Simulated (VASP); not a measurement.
In32AgO48 (a cell with a defect), 81 atoms in the cell. The cell holds a defect, 81 atoms: a = 10.289 Å, b = 10.289 Å, c = 10.289 Å, α = 90.00°, β = 90.00°, γ = 90.00°. 

| Quantity | Value |
| --- | --- |
| Program | VASP 6.6.1 |
| Task | single point |
| Functional | r2SCAN |
| Potentials or basis | VASP PAW PBE potentials, release 64 (In_d, O, Ag) |
| Cutoff | 580 eV |
| k mesh | 1 × 1 × 1 |
| Occupations | fermi-dirac, width 0.01 eV |
| Spin | no spin polarisation |
| Dipole correction | no |
| Charge | 1 |
| Further INCAR settings | LREAL = Auto; ALGO = Normal; EDIFF = 1e-06; NBANDS = 404; NELECT = 714.0 |

Potentials or basis: VASP PAW PBE potentials, release 64 (In_d, O, Ag).

Command:

```sh
$ cat potpaw_PBE.64/In_d/POTCAR potpaw_PBE.64/O/POTCAR potpaw_PBE.64/Ag/POTCAR > POTCAR
$ cp INCAR.step1 INCAR
$ mpirun -np 4 vasp_gam > vasp.out
$ cp INCAR.step2 INCAR
$ mpirun -np 4 vasp_gam > vasp.out
```

Hardware: 4 MPI ranks on Intel(R) Xeon(R) Platinum 8375C CPU @ 2.90GHz (Ice Lake), with other jobs on the host.

Problem. How long does it take, and how much memory?

Solution. It took 23 min on 4 MPI ranks on Intel(R) Xeon(R) Platinum 8375C CPU @ 2.90GHz (Ice Lake), on a shared host, peak memory 0.49 GiB a rank. Counts: k points 1.
